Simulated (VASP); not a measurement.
# TiGe2 (Fddd) in VASP: further runs

Runs on TiGe2. Level: LDA. Tasks: single point.

All numbers are computed with VASP 6.6.1; they aren't measurements. Logs are shortened: lines on timing, memory, paths and dates and some standing lists are left out, and cuts for length are marked.

### Step 1. The cell of the first run

The structure is orthorhombic, space group Fddd (No. 70). Conventional cell: a = 4.943 Å, b = 8.456 Å, c = 8.655 Å, α = 90.00°, β = 90.00°, γ = 90.00°. Ti (site symmetry 222) has 10 Ge at 2.58 to 2.85 Å and 4 Ti at 3.27 Å within 3.4 Å. Within 3.4 Å of Ge (site symmetry 2) lie 5 Ti at 2.58 to 2.85 Å and 9 Ge at 2.60 to 3.27 Å.

### Step 2. Single point, LDA

Input file INCAR:

```
PREC = Accurate
ENCUT = 500
EDIFF = 1E-6
ISMEAR = 0
SIGMA = 0.1
LREAL = F
LASPH = T
NELM = 120
ALGO = Normal
ISIF = 2
LWAVE = F
LCHARG = F
GGA = CA
NBANDS = 49
GGA_COMPAT = F
```

Input file KPOINTS:

```
Automatic mesh
0
Gamma
  8 8 8
```

Input file POSCAR:

```
TiGe2
1.0
    0.0000000000      4.2281116754      4.3276004179
    2.4713213497      0.0000000000      4.3276004179
    2.4713213497      4.2281116754      0.0000000000
Ti Ge
2 4
Direct
    0.7500000000      0.7500000000      0.7500000000
    0.5000000000      0.5000000000      0.5000000000
    0.0813477785      0.4186522215      0.0813477785
    0.1686522215      0.8313477785      0.1686522215
    0.8313477785      0.1686522215      0.8313477785
    0.4186522215      0.0813477785      0.4186522215
```

Potentials or basis: VASP PAW LDA potentials, release 64 (Ti_sv, Ge_d).

Command:

```console
> cat potpaw_LDA.64/Ti_sv/POTCAR potpaw_LDA.64/Ge_d/POTCAR > POTCAR
> mpirun -np 1 vasp_std > vasp.out
```

OUTCAR:

```text
PREC = Accurate
   ENCUT = 500
   EDIFF = 1E-6
   ISMEAR = 0
   LREAL = F
   LASPH = T
   NELM = 120
   ISIF = 2
   GGA = CA

 ion  position               nearest neighbor table
   1  0.750  0.750  0.750-   5 2.58   4 2.58   5 2.58   4 2.58   6 2.80   3 2.80   6 2.85   6 2.85
                             3 2.85   3 2.85
   2  0.500  0.500  0.500-   3 2.58   6 2.58   3 2.58   6 2.58   5 2.80   4 2.80   4 2.85   4 2.85
                             5 2.85   5 2.85
   3  0.081  0.419  0.081-   2 2.58   2 2.58   4 2.60   4 2.60   1 2.80   6 2.83   6 2.83   6 2.85
                             1 2.85   1 2.85
   4  0.169  0.831  0.169-   1 2.58   1 2.58   3 2.60   3 2.60   2 2.80   5 2.83   5 2.83   5 2.85
                             2 2.85   2 2.85
   5  0.831  0.169  0.831-   1 2.58   1 2.58   6 2.60   6 2.60   2 2.80   4 2.83   4 2.83   4 2.85
                             2 2.85   2 2.85
   6  0.419  0.081  0.419-   2 2.58   2 2.58   5 2.60   5 2.60   1 2.80   3 2.83   3 2.83   3 2.85
                             1 2.85   1 2.85

  LATTYP: Found a face centered orthorhombic cell.
 ALAT       =     4.9426426994
 B/A-ratio  =     1.7108708570
 C/A-ratio  =     1.7511281641

  Lattice vectors:

 A1 = (   0.0000000000,   4.2281116754,   4.3276004179)
 A2 = (   2.4713213497,   0.0000000000,   4.3276004179)
 A3 = (   2.4713213497,   4.2281116754,   0.0000000000)

Analysis of symmetry for initial positions (statically):
=====================================================================
 Subroutine PRICEL returns:
 Original cell was already a primitive cell.

 Routine SETGRP: Setting up the symmetry group for a
 face centered orthorhombic supercell.

 Subroutine GETGRP returns: Found  8 space group operations
 (whereof  4 operations were pure point group operations)
 out of a pool of  8 trial point group operations.

The static configuration has the point symmetry D_2 .
 The point group associated with its full space group is D_2h.

Analysis of symmetry for dynamics (positions and initial velocities):
=====================================================================
 Subroutine PRICEL returns:
 Original cell was already a primitive cell.

 Routine SETGRP: Setting up the symmetry group for a
 face centered orthorhombic supercell.

 Subroutine GETGRP returns: Found  8 space group operations
 (whereof  4 operations were pure point group operations)
 out of a pool of  8 trial point group operations.

The dynamic configuration has the point symmetry D_2 .
 The point group associated with its full space group is D_2h.

[... 109 lines left out ...]
   NSW    =      0    number of steps for IOM
   IBRION =     -1    ionic relax: 0-MD 1-quasi-New 2-CG
   NFREE  =      0    steps in history (QN), initial steepest desc. (CG)
   ISIF   =      2    stress and relaxation
   ISYM   =      2    0-nonsym 1-usesym 2-fastsym
   POTIM  = 0.5000    time-step for ionic-motion
   TEBEG  =    0.0;   TEEND  =   0.0 temperature during run
   PSTRESS=    0.0 pullay stress
   NELECT =      80.0000    total number of electrons
   NUPDOWN=      -1.0000    fix difference up-down
   EMIN   =  10.00;   EMAX   =-10.00  energy-range for DOS
   EFERMI =   0.00;   METHOD = LEGACY
   ISMEAR =     0;   SIGMA  =   0.10  broadening in eV -4-tet -1-fermi 0-gaus
   EFERMI_NEDOS =   21; number of points for ismear=-14 and -15
   IALGO  =     38    algorithm
   IMIX   =      4    mixing-type and parameters
     AMIX     =   0.40;   BMIX     =  1.00
     AMIX_MAG =   1.60;   BMIX_MAG =  1.00
  volume/ion in A,a.u.               =      15.07       101.72
  Fermi-wavevector in a.u.,A,eV,Ry     =   1.571522  2.969747 33.602069  2.469682
  Thomas-Fermi vector in A             =   2.673094
   LORBIT       =      0    0 simple, 1 ext, 2 COOP (PROOUT), +10 PAW based schemes
   GGA     = CA    functional components
   LHFCALC =     F    Hartree Fock is set to
   AEXX    =    0.0000 exact exchange contribution
   IVDW    =     0    specifies the selected vdW correction
   LEPSILON=     F    determine dielectric tensor
   LRPA    =     F    only Hartree local field effects (RPA)
 non-spin polarized calculation
 Gauss-broadening in eV      SIGMA  =   0.10
  energy-cutoff  :      500.00
  volume of cell :       90.44
 maximum number of plane-waves:      2322
 NGX is ok and might be reduce to    48

 number of electron      79.9999988 magnetization

 Free energy of the ion-electron system (eV)
  ---------------------------------------------------
  ext. energy  EPLUGINS =         0.00000000
  ---------------------------------------------------
  free energy    TOTEN  =       -41.06538106 eV

  energy without entropy =      -41.05550459  energy(sigma->0) =      -41.06044283

 E-fermi :   9.0086     XC(G=0): -12.6679

 val. band max:        8.9956573411   @ k =   0.5000   0.1250   0.2500
 cond. band min:       9.0255551164   @ k =  -0.3750   0.1250   0.0000
 fundamental gap:      0.0298977753
 Fermi energy:         9.0086375773

 k-point     1 :       0.0000    0.0000    0.0000
  band No.  band energies     occupation
      1     -46.8679      2.00000
      2     -46.8452      2.00000
      3     -23.6126      2.00000
      4     -23.6067      2.00000
      5     -23.5639      2.00000
      6     -23.5495      2.00000
[... 1237 lines left out ...]
     48      12.6976      0.00000
     49      13.3244      0.00000

 [... further k-points ...]

------------------------ aborting loop because EDIFF is reached ----------------------------------------

  FORCE on cell =-STRESS in cart. coord.  units (eV):
  Direction    XX          YY          ZZ          XY          YZ          ZX
  --------------------------------------------------------------------------------------
  -------------------------------------------------------------------------------------
  Total        0.1163870      0.0881514      0.2088586      0.0000000      0.0000000      0.0000000
  in kB        2.0618751      1.5616620      3.7000709      0.0000000      0.0000000      0.0000000
  external PRESSURE =       2.4412027 kB  Pullay stress =       0.0000000 kB

 VOLUME and BASIS-vectors are now :
 -----------------------------------------------------------------------------
  energy-cutoff  :      500.00
  volume of cell :       90.44
      direct lattice vectors                 reciprocal lattice vectors
     0.000000000  4.228111675  4.327600418    -0.202320916  0.118256101  0.115537469
     2.471321350  0.000000000  4.327600418     0.202320916 -0.118256101  0.115537469
     2.471321350  4.228111675  0.000000000     0.202320916  0.118256101 -0.115537469

 POSITION                                       TOTAL-FORCE (eV/Angst)
 -----------------------------------------------------------------------------------
      3.70698      6.34217      6.49140         0.000000      0.000000     -0.000000
      2.47132      4.22811      4.32760        -0.000000      0.000000     -0.000000
      1.23566      0.68789      2.16380        -0.000000      0.001217      0.000000
      2.47132      1.42616      4.32760        -0.000000     -0.001217     -0.000000
      2.47132      7.03006      4.32760        -0.000000      0.001217     -0.000000
      1.23566      3.54022      2.16380        -0.000000     -0.001217      0.000000
 -----------------------------------------------------------------------------------
    total drift:                                0.000000      0.000000      0.000000

  FREE ENERGIE OF THE ION-ELECTRON SYSTEM (eV)
  ---------------------------------------------------
  free  energy   TOTEN  =       -41.0653810633 eV

  energy  without entropy=      -41.0555045931  energy(sigma->0) =      -41.06044283
```

OSZICAR:

```text
N       E                     dE             d eps       ncg     rms          rms(c)
DAV:   1     0.921300066203E+03    0.92130E+03   -0.36077E+04 11535   0.422E+03
DAV:   2     0.141543210372E+03   -0.77976E+03   -0.75267E+03  9310   0.952E+02
DAV:   3    -0.238603767708E+02   -0.16540E+03   -0.15959E+03 10548   0.261E+02
DAV:   4    -0.432463339668E+02   -0.19386E+02   -0.19030E+02 13476   0.836E+01
DAV:   5    -0.444826205289E+02   -0.12363E+01   -0.12332E+01 12531   0.194E+01    0.164E+01
DAV:   6    -0.419582192843E+02    0.25244E+01   -0.27468E+01 13737   0.277E+01    0.658E+00
DAV:   7    -0.411713886458E+02    0.78683E+00   -0.70746E+00 11458   0.161E+01    0.419E+00
DAV:   8    -0.410667099694E+02    0.10468E+00   -0.78221E-01 10687   0.549E+00    0.758E-01
DAV:   9    -0.410646711431E+02    0.20388E-02   -0.11185E-01 12325   0.281E+00    0.453E-01
DAV:  10    -0.410652339074E+02   -0.56276E-03   -0.56331E-03 11755   0.566E-01    0.206E-01
DAV:  11    -0.410653927757E+02   -0.15887E-03   -0.11668E-03 13346   0.212E-01    0.722E-02
DAV:  12    -0.410653819078E+02    0.10868E-04   -0.23805E-04 12467   0.110E-01    0.102E-02
DAV:  13    -0.410653812241E+02    0.68371E-06   -0.11270E-05 10072   0.282E-02    0.528E-03
DAV:  14    -0.410653810633E+02    0.16079E-06   -0.11208E-06  7292   0.933E-03
   1 F= -.41065381E+02 E0= -.41060443E+02  d E =-.987647E-02
```

Wall time 11 min (1 thread of Oxide Virtual Turin-like, shared host); peak memory 0.37 GiB.

Results:

| Item | Value |
| --- | --- |
| Free energy | -41.0654 eV |
| Pressure | 0.2 GPa |
| Band gap on the k mesh | zero (bands 40 and 41 overlap by 1.76 eV) |

Stress tensor (GPa, compression positive):
```
0.21 0.00 0.00
0.00 0.16 0.00
0.00 0.00 0.37
```

### Step 3. Single point, LDA

Input file INCAR:

```
SYSTEM = TiGe2
PREC     = Accurate       ! precision mode
ENCUT    = 500            ! plane-wave cutoff, eV
EDIFF    = 1E-6           ! SCF threshold, eV
ISMEAR   = -1             ! smearing method
SIGMA    = 0.15           ! smearing width, eV
LREAL    = .FALSE.        ! projectors in reciprocal space
LASPH    = .TRUE.         ! aspherical terms in the spheres
NELM     = 120            ! most SCF steps
ALGO     = Normal         ! electronic algorithm
ISIF     = 2              ! what is computed and relaxed
LWAVE    = .FALSE.        ! write WAVECAR
LCHARG   = .FALSE.        ! write CHGCAR
NBANDS   = 49             ! bands
GGA_COMPAT= .FALSE.
```

Input file KPOINTS:

```
Automatic mesh
0
G
  8 8 8
  0 0 0
```

Input file POSCAR:

```
TiGe2
1.0
    0.0000000000      4.2287266036      4.3287686028
    2.4734882012      0.0000000000      4.3287686028
    2.4734882012      4.2287266036      0.0000000000
Ti Ge
2 4
Direct
    0.7500000000      0.7500000000      0.7500000000
    0.5000000000      0.5000000000      0.5000000000
    0.0814794942      0.4185205058      0.0814794942
    0.1685205058      0.8314794942      0.1685205058
    0.8314794942      0.1685205058      0.8314794942
    0.4185205058      0.0814794942      0.4185205058
```

Potentials or basis: VASP PAW LDA potentials, release 64 (Ti_sv, Ge_d).

Command:

```console
> cat potpaw_LDA.64/Ti_sv/POTCAR potpaw_LDA.64/Ge_d/POTCAR > POTCAR
> mpirun -np 1 vasp_std > vasp.out
```

OUTCAR:

```text
SYSTEM = TiGe2
   PREC = Accurate
   ENCUT = 500
   EDIFF = 1E-6
   ISMEAR = -1
   LREAL = .FALSE.
   LASPH = .TRUE.
   NELM = 120
   ISIF = 2

 ion  position               nearest neighbor table
   1  0.750  0.750  0.750-   5 2.59   4 2.59   5 2.59   4 2.59   6 2.80   3 2.80   6 2.85   6 2.85
                             3 2.85   3 2.85
   2  0.500  0.500  0.500-   3 2.59   6 2.59   3 2.59   6 2.59   5 2.80   4 2.80   4 2.85   4 2.85
                             5 2.85   5 2.85
   3  0.081  0.419  0.081-   2 2.59   2 2.59   4 2.60   4 2.60   1 2.80   6 2.83   6 2.83   6 2.85
[... 1465 lines left out ...]
  -------------------------------------------------------------------------------------
  Total        0.0520357      0.0289534      0.1425720      0.0000000      0.0000000      0.0000000
  in kB        0.9206568      0.5122664      2.5224993      0.0000000      0.0000000      0.0000000
  external PRESSURE =       1.3184742 kB  Pullay stress =       0.0000000 kB

 VOLUME and BASIS-vectors are now :
 -----------------------------------------------------------------------------
  energy-cutoff  :      500.00
  volume of cell :       90.56
      direct lattice vectors                 reciprocal lattice vectors
     0.000000000  4.228726604  4.328768603    -0.202143677  0.118238904  0.115506290
     2.473488201  0.000000000  4.328768603     0.202143677 -0.118238904  0.115506290
     2.473488201  4.228726604  0.000000000     0.202143677  0.118238904 -0.115506290

 POSITION                                       TOTAL-FORCE (eV/Angst)
 -----------------------------------------------------------------------------------
      3.71023      6.34309      6.49315         0.000000      0.000000      0.000000
      2.47349      4.22873      4.32877        -0.000000     -0.000000     -0.000000
      1.23674      0.68911      2.16438        -0.000000      0.001037      0.000000
      2.47349      1.42525      4.32877         0.000000     -0.001037     -0.000000
      2.47349      7.03220      4.32877         0.000000      0.001037     -0.000000
      1.23674      3.53962      2.16438        -0.000000     -0.001037      0.000000
 -----------------------------------------------------------------------------------
    total drift:                               -0.000000     -0.000000      0.000000

  FREE ENERGIE OF THE ION-ELECTRON SYSTEM (eV)
  ---------------------------------------------------
  free  energy   TOTEN  =       -41.1366120954 eV

  energy  without entropy=      -40.9776497969  energy(sigma->0) =      -41.05713095
```

stdout:

```text
POSCAR found type information on POSCAR TiGe
 POSCAR found :  2 types and       6 ions
 scaLAPACK will be used
 LDA part: xc-table for (Slater(with rela. corr.)+CA(PZ))
 , standard interpolation
 POSCAR, INCAR and KPOINTS ok, starting setup
 FFT: planning ... GRIDC
 FFT: planning ... GRID_SOFT
 FFT: planning ... GRID
 WAVECAR not read
 entering main loop
```

Run time: 12 min. Hardware: 1 thread of Oxide Virtual Turin-like, shared host; peak memory 0.38 GiB.

What came out:

```yaml
Free_energy: -41.1366 eV
Pressure: 0.1 GPa
Band_gap_on_the_k_mesh: zero (bands 40 and 41 overlap by 1.76 eV)
```

Levels at points of the mesh, in eV from the Fermi level:
| k point | band 36 | band 37 | band 38 | band 39 | band 40 | band 41 | band 42 | band 43 | band 44 | band 45 |
| --- | --- | --- | --- | --- | --- | --- | --- | --- | --- | --- |
| (0.00, 0.00, 0.00) | -2.65 | -2.05 | -1.98 | -1.73 | -1.50 | -0.95 | 1.69 | 2.43 | 2.57 | 2.94 |
| (0.50, 0.00, 0.00) | -2.53 | -1.90 | -1.16 | -0.10 | 0.20 | 0.85 | 1.30 | 1.61 | 1.96 | 2.04 |
| (0.50, 0.50, 0.00) | -2.95 | -1.64 | -1.64 | -0.97 | -0.97 | 0.87 | 0.87 | 2.91 | 2.91 | 2.98 |
| (0.50, 0.00, 0.50) | -2.43 | -2.40 | -2.40 | -0.90 | -0.90 | 1.14 | 1.14 | 2.47 | 2.47 | 2.92 |
| (0.00, 0.50, 0.50) | -1.59 | -1.27 | -1.27 | -0.63 | -0.63 | 0.97 | 0.97 | 1.87 | 1.87 | 2.32 |

The gap in the log of VASP goes by the Fermi energy; the results here count the filled bands.